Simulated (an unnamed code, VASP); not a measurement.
## One calculation of YSe, two programs

The input INCAR:

```
SYSTEM = YSe
ALGO = Fast ; EDIFF = 1E-6
ENCUT = 520 ; GGA = CA
ISIF = 2 ; ISMEAR = 0
LASPH = .TRUE. ; LCHARG = .FALSE.
LREAL = .FALSE. ; LWAVE = .FALSE.
NBANDS = 16 ; NELM = 60
PREC = Accurate ; SIGMA = 0.15
```

The input KPOINTS:

```
k-points
0
G
  14 14 14
  0 0 0
```

File POSCAR:

```
YSe
1.0
    0.0000000000      2.7887500000      2.7887500000
    2.8750000000     -0.0862500000      2.8750000000
    2.8750000000      2.8750000000     -0.0862500000
Y Se
1 1
Direct
    0.0000000000      0.0000000000      0.0000000000
    0.5000000000      0.5000000000      0.5000000000
```

Input for the unnamed code:

```yaml
crystal:
  lattice:
    - [0.0, 2.78875, 2.78875]
    - [2.875, -0.08625, 2.875]
    - [2.875, 2.875, -0.08625]
  atoms:
    - { symbol: "Y", position: [0.0, 0.0, 0.0] }
    - { symbol: Se, position: [0.5, 0.5, 0.5] }
basis:
  ecutwfc: 420
kpoints:
  mp_grid: { grid: [14, 14, 14] }
hamiltonian:
  xc: lda
scf:
  occupations: { method: gaussian, width: 0.15 }
output:
  forces: true
  stress: true
  eigenvalues: true
```

Change from the starting cell: strain -0.0600 x Voigt [0, 0, 0, 1, 0, 0], atoms carried along.

Alike in both runs: task single point; functional LDA; k mesh 14 × 14 × 14; occupations gaussian, width 0.15 eV; no spin polarisation.

```csv
,VASP,unnamed code
version,VASP 6.6.1,unnamed code
potentials or method,"VASP PAW LDA potentials, release 64 (Y_sv, Se)","scalar-relativistic, plane waves, PAW"
plane-wave cutoff (eV),520,420
valence electrons in the cell,17,27
```

The unnamed code gave:

- gap on the k mesh at the Fermi level (eV): none
- pressure (GPa): -4.6
- traceless stress, the component that is largest in VASP (GPa): 0.94

**Question.** What did VASP give for the same quantities?

**Answer.** gap on the k mesh at the Fermi level (eV): none; pressure (GPa): -4.5; traceless stress, the component that is largest in VASP (GPa): 0.94.

LDA's correlation is that of Perdew and Zunger in VASP and of Perdew and Wang (1992) in the unnamed code. A gap of «none» marks a metal or a gap that the smearing closes. VASP's potentials hold 17 valence electrons a cell and the unnamed code's 27, so a difference there can come from the potentials and not from the codes.
